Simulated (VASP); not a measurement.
Here is a VASP 6.6.1 calculation.

File INCAR:

```
SYSTEM = BaTe
ALGO     = Normal         ! electronic algorithm
EDIFF    = 1E-6           ! SCF threshold, eV
ENCUT    = 520            ! plane-wave cutoff, eV
GGA      = PS             ! functional
ISIF     = 2              ! what is computed and relaxed
ISMEAR   = 0              ! smearing method
LASPH    = .TRUE.         ! aspherical terms in the spheres
LCHARG   = .FALSE.        ! write CHGCAR
LREAL    = .FALSE.        ! projectors in reciprocal space
LWAVE    = .FALSE.        ! write WAVECAR
NBANDS   = 15             ! bands
NELM     = 100            ! most SCF steps
PREC     = Accurate       ! precision mode
SIGMA    = 0.05           ! smearing width, eV
```

Contents of KPOINTS:

```
k-points
0
G
  6 6 6
  0 0 0
```

Contents of POSCAR:

```
BaTe
1.0
    4.2624660000      0.0000000000      0.0000000000
    0.0000000000      4.2624660000      0.0000000000
    0.0000000000      0.0000000000      3.9214687200
Ba Te
1 1
Direct
    0.0000000000      0.0000000000      0.0000000000
    0.5000000000      0.5000000000      0.5000000000
```

Potentials or basis: VASP PAW PBE potentials, release 64 (Ba_sv, Te).

The run is started by

```console
$ cat potpaw_PBE.64/Ba_sv/POTCAR potpaw_PBE.64/Te/POTCAR > POTCAR
$ mpirun -np 1 vasp_std > vasp.out
```

Question: What does it give for the band gap on the k mesh?

Answer: Zero (bands 8 and 9 overlap by 0.10 eV).

Question: Predict the pressure.

Answer: 1.1 GPa.

Stress tensor (GPa, compression positive):
```
-1.08  0.00  0.00
 0.00 -1.08  0.00
 0.00  0.00  5.35
```

Caveat: the cell differs from its parent crystal (strain +0.000 along x and y, -0.080 along z); the stress differs along the axes, from -1 to 5 GPa; semilocal functionals underestimate gaps, and a narrow one can read as zero; the PAW data sets were made with another functional, which shifts forces and pressure a little; spin-orbit coupling is left out, which moves the levels of the heavy elements.

Time and hardware: the PBEsol single point behind this (2 atoms in its input) needed 16 s of wall time on one MPI rank of Intel Xeon Platinum 8488C (Sapphire Rapids). The host was shared with other jobs, which can slow a run.
